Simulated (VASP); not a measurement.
# TePb (Fm-3m) in VASP: further runs

TePb is run at these levels: LDA; tasks: single point, relaxation of cell and atoms.

Program: VASP 6.6.1. These are calculated values, not measurements. Logs are shortened: lines on timing, memory, paths and dates and some standing lists are left out, and cuts for length are marked.

## Step 1: The cell of the first run

It takes space group Fm-3m (No. 225, cubic). Conventional cell: a = 6.381 Å, b = 6.381 Å, c = 6.381 Å, α = 90.00°, β = 90.00°, γ = 90.00°. Pb (site symmetry m-3m) has 6 Te at 3.19 Å within 4.2 Å. Within 4.2 Å of Te (site symmetry m-3m) lie 6 Pb at 3.19 Å.

## Step 2: Single point, LDA

File INCAR:

```
  PREC = Accurate
  ENCUT = 500
  EDIFF = 1E-6
  ISMEAR = 0
  SIGMA = 0.02
  LREAL = False
  LASPH = True
  NELM = 120
  ALGO = Normal
  ISIF = 2
  LWAVE = False
  LCHARG = False
  NBANDS = 17
  GGA_COMPAT = False
```

File KPOINTS:

```
regular mesh
0
Gamma
  10 10 10
```

File POSCAR:

```
TePb
1.0
    0.0000000000      3.1904425257      3.1904425257
    3.1904425257      0.0000000000      3.1904425257
    3.1904425257      3.1904425257      0.0000000000
Pb Te
1 1
Direct
    0.0000000000      0.0000000000      0.0000000000
    0.5000000000      0.5000000000      0.5000000000
```

Potentials or basis: VASP PAW LDA potentials, release 64 (Pb_d, Te).

Run with:

```console
> cat potpaw_LDA.64/Pb_d/POTCAR potpaw_LDA.64/Te/POTCAR > POTCAR
> mpirun -np 1 vasp_std > vasp.out
```

OUTCAR:

```text
PREC = Accurate
   ENCUT = 500
   EDIFF = 1E-6
   ISMEAR = 0
   LREAL = False
   LASPH = True
   NELM = 120
   ISIF = 2

 ion  position               nearest neighbor table
   1  0.000  0.000  0.000-   2 3.19   2 3.19   2 3.19   2 3.19   2 3.19   2 3.19
   2  0.500  0.500  0.500-   1 3.19   1 3.19   1 3.19   1 3.19   1 3.19   1 3.19

  LATTYP: Found a face centered cubic cell.
 ALAT       =     6.3808850514

  Lattice vectors:

 A1 = (   0.0000000000,   3.1904425257,   3.1904425257)
 A2 = (   3.1904425257,   0.0000000000,   3.1904425257)
 A3 = (   3.1904425257,   3.1904425257,   0.0000000000)

Analysis of symmetry for initial positions (statically):
=====================================================================
 Subroutine PRICEL returns:
 Original cell was already a primitive cell.

 Routine SETGRP: Setting up the symmetry group for a
 face centered cubic supercell.

 Subroutine GETGRP returns: Found 48 space group operations
 (whereof 48 operations were pure point group operations)
 out of a pool of 48 trial point group operations.

The static configuration has the point symmetry O_h .

Analysis of symmetry for dynamics (positions and initial velocities):
=====================================================================
 Subroutine PRICEL returns:
 Original cell was already a primitive cell.

 Routine SETGRP: Setting up the symmetry group for a
 face centered cubic supercell.

 Subroutine GETGRP returns: Found 48 space group operations
 (whereof 48 operations were pure point group operations)
 out of a pool of 48 trial point group operations.

The dynamic configuration has the point symmetry O_h .

 Subroutine INISYM returns: Found 48 space group operations
 (whereof 48 operations are pure point group operations),
 and found     1 'primitive' translations

----------------------------------------------------------------------------------------

                                     Primitive cell

  volume of cell :      64.9505

  direct lattice vectors                    reciprocal lattice vectors
     0.000000000  3.190442526  3.190442526    -0.156718072  0.156718072  0.156718072
     3.190442526  0.000000000  3.190442526     0.156718072 -0.156718072  0.156718072
     3.190442526  3.190442526  0.000000000     0.156718072  0.156718072 -0.156718072

  length of vectors
     4.511967090  4.511967090  4.511967090     0.271443662  0.271443662  0.271443662

  position of ions in fractional coordinates (direct lattice)
     0.000000000  0.000000000  0.000000000
     0.500000000  0.500000000  0.500000000

  ion indices of the primitive-cell ions
   primitive index   ion index
                 1           1
                 2           2

----------------------------------------------------------------------------------------

 KPOINTS: regular mesh

Automatic generation of k-mesh.
 Grid dimensions read from file:
 generate k-points for:   10   10   10

 Generating k-lattice:

  Cartesian coordinates                     Fractional coordinates (reciprocal lattice)
    -0.015671807  0.015671807  0.015671807     0.100000000  0.000000000  0.000000000
     0.015671807 -0.015671807  0.015671807     0.000000000  0.100000000  0.000000000
     0.015671807  0.015671807 -0.015671807     0.000000000  0.000000000  0.100000000

  Length of vectors
     0.027144366  0.027144366  0.027144366

  Shift w.r.t. Gamma in fractional coordinates (k-lattice)
     0.000000000  0.000000000  0.000000000

 Subroutine IBZKPT returns following result:
 ===========================================

 Found     47 irreducible k-points:

 Following reciprocal coordinates:
            Coordinates               Weight
  0.000000  0.000000  0.000000      1.000000
  0.100000  0.000000  0.000000      8.000000
  0.200000  0.000000  0.000000      8.000000
  0.300000  0.000000  0.000000      8.000000
  0.400000  0.000000  0.000000      8.000000
  0.500000  0.000000  0.000000      4.000000
[... 16 lines left out ...]
  0.300000  0.300000  0.000000      6.000000
  0.400000  0.300000  0.000000     24.000000
 [... further k-points ...]
   k-points           NKPTS =     47   k-points in BZ     NKDIM =     47   number of bands    NBANDS=     17
   number of dos      NEDOS =    301   number of ions     NIONS =      2
   total plane-waves  NPLWV =  46656
   dimension x,y,z NGX =    36 NGY =   36 NGZ =   36
   dimension x,y,z NGXF=    72 NGYF=   72 NGZF=   72
   ions per type =               1   1
   NGX,Y,Z   is equivalent  to a cutoff of  13.26, 13.26, 13.26 a.u.
   NGXF,Y,Z  is equivalent  to a cutoff of  26.53, 26.53, 26.53 a.u.
 SYSTEM =  unknown system
   PREC   = accura    normal or accurate (medium, high low for compatibility)
   ISTART =      0    job   : 0-new  1-cont  2-samecut
   ICHARG =      2    charge: 1-file 2-atom 10-const
   ISPIN  =      1    spin polarized calculation?
   LNONCOLLINEAR =      F non collinear calculations
   LSORBIT =      F    spin-orbit coupling
   LASPH  =      T    aspherical Exc in radial PAW
   ENCUT  =  500.0 eV  36.75 Ry    6.06 a.u.   8.23  8.23  8.23*2*pi/ulx,y,z
   NELM   =    120;   NELMIN=  2; NELMDL= -5     # of ELM steps
   EDIFF  = 0.1E-05   stopping-criterion for ELM
   LREAL  =      F    real-space projection
   EDIFFG = 0.1E-04   stopping-criterion for IOM
   NSW    =      0    number of steps for IOM
   IBRION =     -1    ionic relax: 0-MD 1-quasi-New 2-CG
   NFREE  =      0    steps in history (QN), initial steepest desc. (CG)
   ISIF   =      2    stress and relaxation
   ISYM   =      2    0-nonsym 1-usesym 2-fastsym
   POTIM  = 0.5000    time-step for ionic-motion
   TEBEG  =    0.0;   TEEND  =   0.0 temperature during run
   PSTRESS=    0.0 pullay stress
   NELECT =      20.0000    total number of electrons
   NUPDOWN=      -1.0000    fix difference up-down
   EMIN   =  10.00;   EMAX   =-10.00  energy-range for DOS
   EFERMI =   0.00;   METHOD = LEGACY
   ISMEAR =     0;   SIGMA  =   0.02  broadening in eV -4-tet -1-fermi 0-gaus
   EFERMI_NEDOS =   21; number of points for ismear=-14 and -15
   IALGO  =     38    algorithm
   IMIX   =      4    mixing-type and parameters
     AMIX     =   0.40;   BMIX     =  1.00
     AMIX_MAG =   1.60;   BMIX_MAG =  1.00
  volume/ion in A,a.u.               =      32.48       219.15
  Fermi-wavevector in a.u.,A,eV,Ry     =   1.105496  2.089085 16.627976  1.222122
  Thomas-Fermi vector in A             =   2.241984
   LORBIT       =      0    0 simple, 1 ext, 2 COOP (PROOUT), +10 PAW based schemes
   GGA     = CA    functional components
   LHFCALC =     F    Hartree Fock is set to
   AEXX    =    0.0000 exact exchange contribution
   IVDW    =     0    specifies the selected vdW correction
   LEPSILON=     F    determine dielectric tensor
   LRPA    =     F    only Hartree local field effects (RPA)
 non-spin polarized calculation
 Gauss-broadening in eV      SIGMA  =   0.02
  energy-cutoff  :      500.00
  volume of cell :       64.95
 maximum number of plane-waves:      1676
 NGX is ok and might be reduce to    36

 number of electron      19.9999999 magnetization

 Free energy of the ion-electron system (eV)
  ---------------------------------------------------
  ext. energy  EPLUGINS =         0.00000000
  ---------------------------------------------------
  free energy    TOTEN  =        -8.77506878 eV

  energy without entropy =       -8.77506878  energy(sigma->0) =       -8.77506878

 E-fermi :   6.0324     XC(G=0):  -9.7414

 val. band max:        5.9265904749   @ k =   0.5000   0.0000   0.0000
 cond. band min:       6.4813795158   @ k =   0.5000   0.0000   0.0000
 fundamental gap:      0.5547890410
 Fermi energy:         6.0324127093

 k-point     1 :       0.0000    0.0000    0.0000
  band No.  band energies     occupation
      1     -10.8197      2.00000
      2     -10.8197      2.00000
      3     -10.8027      2.00000
      4     -10.8027      2.00000
      5     -10.8027      2.00000
      6      -6.4588      2.00000
[... 9 lines left out ...]
     16      11.6124      0.00000
     17      13.0502      0.00000

 k-point     2 :       0.1000    0.0000    0.0000
  band No.  band energies     occupation
      1     -10.8211      2.00000
      2     -10.8211      2.00000
      3     -10.8025      2.00000
      4     -10.8012      2.00000
      5     -10.8012      2.00000
      6      -6.3682      2.00000
[... 9 lines left out ...]
     16      11.8093      0.00000
     17      13.8530      0.00000

 k-point     3 :       0.2000    0.0000    0.0000
  band No.  band energies     occupation
      1     -10.8253      2.00000
      2     -10.8253      2.00000
      3     -10.8018      2.00000
      4     -10.7964      2.00000
      5     -10.7964      2.00000
      6      -6.1023      2.00000
[... 9 lines left out ...]
     16      12.3453      0.00000
     17      15.3984      0.00000

 k-point     4 :       0.3000    0.0000    0.0000
  band No.  band energies     occupation
      1     -10.8310      2.00000
      2     -10.8310      2.00000
      3     -10.8012      2.00000
      4     -10.7900      2.00000
      5     -10.7900      2.00000
      6      -5.6855      2.00000
[... 9 lines left out ...]
     16      13.1800      0.00000
     17      16.9316      0.00000
[... 343 lines left out ...]
      1     -10.8332      2.00000
      2     -10.8331      2.00000
      3     -10.7992      2.00000
      4     -10.7915      2.00000
      5     -10.7884      2.00000
      6      -5.5483      2.00000
[... 9 lines left out ...]
     16      14.6262      0.00000
     17      15.0800      0.00000

 k-point    23 :       0.3000    0.3000    0.0000
  band No.  band energies     occupation
      1     -10.8648      2.00000
      2     -10.8110      2.00000
      3     -10.8107      2.00000
      4     -10.7830      2.00000
      5     -10.7830      2.00000
      6      -5.4476      2.00000
[... 9 lines left out ...]
     16      14.8526      0.00000
     17      15.1961      0.00000

 k-point    24 :       0.4000    0.3000    0.0000
  band No.  band energies     occupation
      1     -10.8745      2.00000
      2     -10.8117      2.00000
      3     -10.8107      2.00000
      4     -10.7796      2.00000
      5     -10.7784      2.00000
      6      -5.1109      2.00000
[... 9 lines left out ...]
     16      15.5957      0.00000
     17      16.1004      0.00000

 [... further k-points ...]

------------------------ aborting loop because EDIFF is reached ----------------------------------------

  FORCE on cell =-STRESS in cart. coord.  units (eV):
  Direction    XX          YY          ZZ          XY          YZ          ZX
  --------------------------------------------------------------------------------------
  -------------------------------------------------------------------------------------
  Total        0.0224276      0.0224276      0.0224276      0.0000000     -0.0000000     -0.0000000
  in kB        0.5532355      0.5532355      0.5532355      0.0000000     -0.0000000     -0.0000000
  external PRESSURE =       0.5532355 kB  Pullay stress =       0.0000000 kB

 VOLUME and BASIS-vectors are now :
 -----------------------------------------------------------------------------
  energy-cutoff  :      500.00
  volume of cell :       64.95
      direct lattice vectors                 reciprocal lattice vectors
     0.000000000  3.190442526  3.190442526    -0.156718072  0.156718072  0.156718072
     3.190442526  0.000000000  3.190442526     0.156718072 -0.156718072  0.156718072
     3.190442526  3.190442526  0.000000000     0.156718072  0.156718072 -0.156718072

 POSITION                                       TOTAL-FORCE (eV/Angst)
 -----------------------------------------------------------------------------------
      0.00000      0.00000      0.00000        -0.000000      0.000000      0.000000
      3.19044      3.19044      3.19044         0.000000     -0.000000     -0.000000
 -----------------------------------------------------------------------------------
    total drift:                               -0.000000      0.000000      0.000000

  FREE ENERGIE OF THE ION-ELECTRON SYSTEM (eV)
  ---------------------------------------------------
  free  energy   TOTEN  =        -8.7750687796 eV

  energy  without entropy=       -8.7750687796  energy(sigma->0) =       -8.77506878
```

Run time: 53 s. Hardware: 1 thread of Intel Xeon 8481C, shared host; peak memory 0.2 GiB.

What came out:

```yaml
Free_energy: -8.7751 eV
Pressure: 0.1 GPa
Band_gap_on_the_k_mesh: 0.55 eV
```

Levels at points of the mesh, in eV from the valence-band top:
```tsv
k point	band 6	band 7	band 8	band 9	band 10	band 11	band 12	band 13	band 14	band 15
(0.00, 0.00, 0.00)	-12.39	-5.58	-1.50	-1.50	-1.50	4.02	4.02	4.02	5.69	5.69
(0.50, 0.00, 0.00)	-10.85	-8.85	-1.00	-1.00	0.00	0.55	1.10	1.10	8.33	9.20
(0.50, 0.50, 0.00)	-10.56	-7.42	-4.83	-3.04	-3.04	3.08	5.52	5.52	6.82	10.17
```

Caveat: spin-orbit coupling is left out, which moves the levels of the heavy elements.

## Step 3: Relaxation of cell and atoms, LDA

This run uses another cell than the first one, of 33.39 Å³/atom.

File INCAR:

```
ALGO = Normal
EDIFF = 1E-7
EDIFFG = -0.002
ENCUT = 500
GGA_COMPAT = F
IBRION = 2
ISIF = 3
ISMEAR = 0
LASPH = T
LCHARG = F
LREAL = F
LWAVE = F
NELM = 120
NELMIN = 4
NSW = 100
PREC = Accurate
SIGMA = 0.02
```

File KPOINTS:

```
k-points
0
Gamma
  8 8 8
```

File POSCAR:

```
TePb
1.0
    0.0000000000      3.2200000000      3.2200000000
    3.2200000000      0.0000000000      3.2200000000
    3.2200000000      3.2200000000      0.0000000000
Pb Te
1 1
Direct
    0.0000000000      0.0000000000      0.0000000000
    0.5000000000      0.5000000000      0.5000000000
```

Potentials or basis: VASP PAW LDA potentials, release 64 (Pb_d, Te).

Run with:

```console
> cat potpaw_LDA.64/Pb_d/POTCAR potpaw_LDA.64/Te/POTCAR > POTCAR
> mpirun -np 1 vasp_std > vasp.out
```

Run time: 56 s. Hardware: 1 thread of Intel Xeon 8481C, shared host; peak memory 0.19 GiB.

The run converged. Its results:

| Quantity | Value |
| --- | --- |
| Free energy | -8.7752 eV |
| Relaxed volume | 32.53 Å³/atom |
| Relaxed cell | a = 4.514 Å, b = 4.514 Å, c = 4.514 Å, α = 60.00°, β = 60.00°, γ = 60.00° |
| Space group after relaxing (to 0.1 Å) | Fm-3m (No. 225) |
| Energy gained by relaxing | 3.3 meV/atom |
| Ionic steps | 3 |
| Pressure after relaxing | 0.0 GPa |
| Band gap on the k mesh | 0.56 eV |

Step by step:
| step | energy change (eV) | largest force (eV/Å) | pressure (GPa) | volume (Å³) |
| --- | --- | --- | --- | --- |
| 1 | 0.0000 | 0.0000 | -1.21 | 66.77 |
| 2 | -0.0055 | 0.0000 | 0.53 | 64.37 |
| 3 | -0.0066 | 0.0000 | -0.01 | 65.05 |

Final structure:
```cif
data_structure
_symmetry_space_group_name_H-M 'P 1'
_symmetry_Int_Tables_number 1
_cell_length_a 4.5144
_cell_length_b 4.5144
_cell_length_c 4.5144
_cell_angle_alpha 60.000
_cell_angle_beta 60.000
_cell_angle_gamma 60.000
_cell_volume 65.05
loop_
_atom_site_label
_atom_site_type_symbol
_atom_site_fract_x
_atom_site_fract_y
_atom_site_fract_z
_atom_site_occupancy
Pb1 Pb 0.00000 0.00000 0.00000 1
Te1 Te 0.50000 0.50000 0.50000 1
```

Levels at points of the mesh, in eV from the valence-band top:
| k point | band 7 | band 8 | band 9 | band 10 | band 11 | band 12 | band 13 | band 14 |
| --- | --- | --- | --- | --- | --- | --- | --- | --- |
| (0.00, 0.00, 0.00) | -5.59 | -1.49 | -1.49 | -1.49 | 4.02 | 4.02 | 4.02 | 5.69 |
| (0.50, 0.00, 0.00) | -8.84 | -0.99 | -0.99 | 0.00 | 0.56 | 1.11 | 1.11 | 8.33 |
| (0.50, 0.50, 0.00) | -7.42 | -4.82 | -3.03 | -3.03 | 3.09 | 5.51 | 5.51 | 6.81 |

Caveat: spin-orbit coupling is left out, which moves the levels of the heavy elements. A k mesh can miss the band edges.
